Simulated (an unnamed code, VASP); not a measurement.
Two plane-wave programs on Rh

File INCAR:

```
SYSTEM = Rh
PREC     = Accurate       ! precision mode
ENCUT    = 500            ! plane-wave cutoff, eV
EDIFF    = 1E-6           ! SCF threshold, eV
ISMEAR   = 0              ! smearing method
SIGMA    = 0.1            ! smearing width, eV
LREAL    = .FALSE.        ! projectors in reciprocal space
LASPH    = .TRUE.         ! aspherical terms in the spheres
NELM     = 120            ! most SCF steps
ALGO     = Normal         ! electronic algorithm
ISIF     = 2              ! what is computed and relaxed
LWAVE    = .FALSE.        ! write WAVECAR
LCHARG   = .FALSE.        ! write CHGCAR
GGA      = PS             ! functional
NBANDS   = 14             ! bands
GGA_COMPAT= .FALSE.
```

The input KPOINTS:

```
Automatic mesh
0
G
  8 8 8
  0 0 0
```

Contents of POSCAR:

```
Rh
1.0
   -1.5110298079      1.5110298079      1.5110298079
    1.5110298079     -1.5110298079      1.5110298079
    1.5110298079      1.5110298079     -1.5110298079
Rh
1
Direct
    0.0000000000      0.0000000000      0.0000000000
```

Input for the unnamed code:

```yaml
crystal:
  lattice:
    - [-1.5110298079, 1.5110298079, 1.5110298079]
    - [1.5110298079, -1.5110298079, 1.5110298079]
    - [1.5110298079, 1.5110298079, -1.5110298079]
  atoms:
    - { symbol: Rh, position: [0.0, 0.0, 0.0] }
basis:
  ecutwfc: 420
kpoints:
  mp_grid: { grid: [8, 8, 8] }
hamiltonian:
  xc: pbesol
  pseudopotentials: { kind: paw, paw: { folder: soft_1 } }
scf:
  occupations: { method: gaussian, width: 0.1 }
output:
  forces: true
  stress: true
  eigenvalues: true
```

Alike in both runs: task single point; functional PBEsol; k mesh 8 × 8 × 8; occupations gaussian, width 0.1 eV; no spin polarisation.

|  | VASP | unnamed code |
| --- | --- | --- |
| version | VASP 6.6.1 | unnamed code |
| potentials or method | VASP PAW PBE potentials, release 64 (Rh_pv) | scalar-relativistic, plane waves, PAW |
| plane-wave cutoff (eV) | 500 | 420 |
| valence electrons in the cell | 15 | 17 |

VASP gave:

| Item | Value |
| --- | --- |
| gap on the k mesh at the Fermi level (eV) | none |
| pressure (GPa) | 1.8 |

Estimate the unnamed code's values.

gap on the k mesh at the Fermi level (eV): none; pressure (GPa): 1.9.

VASP's potentials were made for PBE, not for PBEsol, and the unnamed code warns of the same on its side. A gap of «none» marks a metal or a gap that the smearing closes. With one functional, cell and mesh, what is left measures potentials, basis and numerics. VASP's potentials hold 15 valence electrons a cell and the unnamed code's 17, so a difference there can come from the potentials and not from the codes.

The k mesh is coarse, so the values compare programs but aren't converged.

Time and hardware:

|  | unnamed code | VASP |
| --- | --- | --- |
| wall time | 0.52 s | not given |
| run on | 2 threads | 1 core |
| processor | Intel Xeon Platinum 8259CL (Skylake/Cascade Lake) | Intel Xeon 8259CL |
| launch command | `dft run input.yaml --threads 2 --pin off --max-ram 5120MiB --backend cpu --events-out ev --progress --plain --runs-dir out` | `mpirun -np 1 vasp_std > vasp.out` |

Each time is that of a single run on a host shared with other jobs, which can slow it. A run may also have computed things that aren't shown. The unnamed code was a development build. These times show the scale of the cost.
